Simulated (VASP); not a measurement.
## CaSe: single point with LDA

The system is CaSe.

```
Ca Se
1.0
     0.00000    3.30000    3.30000
     3.30000    0.00000    3.30000
     3.30000    3.30000    0.00000
Ca Se
1 1
Direct
  0.00000 0.00000 0.00000
  0.65159 0.78280 0.78280
```

This cell differs from its parent crystal: all Se atoms moved +0.375 Å, as atom 2 towards its neighbour atom 1 (Ca) at 2.858 Å.

* Program: VASP 6.6.1
* Task: single point
* Functional: LDA
* Potentials or basis: VASP PAW LDA potentials, release 64 (Ca_sv, Se)
* Cutoff: 520 eV
* k mesh: 6 × 6 × 6
* Occupations: gaussian, width 0.05 eV
* Spin: no spin polarisation

| Quantity | Value |
| --- | --- |
| Pressure | -0.3 GPa |
| Largest force | 2.507 eV/Å |
| Band gap on the k mesh | 2.59 eV, indirect (least direct gap 2.84 eV) |

Forces in eV/Å, atoms in the order of the input:
```
Ca   1.447 -1.447 -1.447
Se  -1.447  1.447  1.447
```

Stress tensor (GPa, compression positive):
```
-0.30 -3.68 -3.68
-3.68 -0.30  3.68
-3.68  3.68 -0.30
```

Levels at points of the mesh, in eV from the valence-band top:
| k point | band 5 | band 6 | band 7 | band 8 | band 9 | band 10 | band 11 | band 12 |
| --- | --- | --- | --- | --- | --- | --- | --- | --- |
| (0.00, 0.00, 0.00) | -10.60 | -0.50 | -0.25 | -0.25 | 2.59 | 4.97 | 4.97 | 6.64 |
| (0.50, 0.00, 0.00) | -10.25 | -1.49 | 0.00 | 0.00 | 3.74 | 5.03 | 5.03 | 5.32 |
| (0.00, 0.50, 0.00) | -10.35 | -1.47 | -0.38 | -0.30 | 4.54 | 5.05 | 5.24 | 5.45 |
| (0.50, 0.50, 0.00) | -10.24 | -1.51 | -0.40 | -0.16 | 3.10 | 4.65 | 5.41 | 5.76 |

Run time: 30 s on 1 thread of Intel Xeon 6975P-C, on a shared host, peak memory 0.19 GiB.

Caveat: the cell differs from its parent crystal (all Se atoms moved +0.375 Å, as atom 2 towards its neighbour atom 1 (Ca) at 2.858 Å); forces of over 1 eV/Å act on the atoms, so gaps and moduli don't describe the material at rest. A k mesh can miss the band edges.
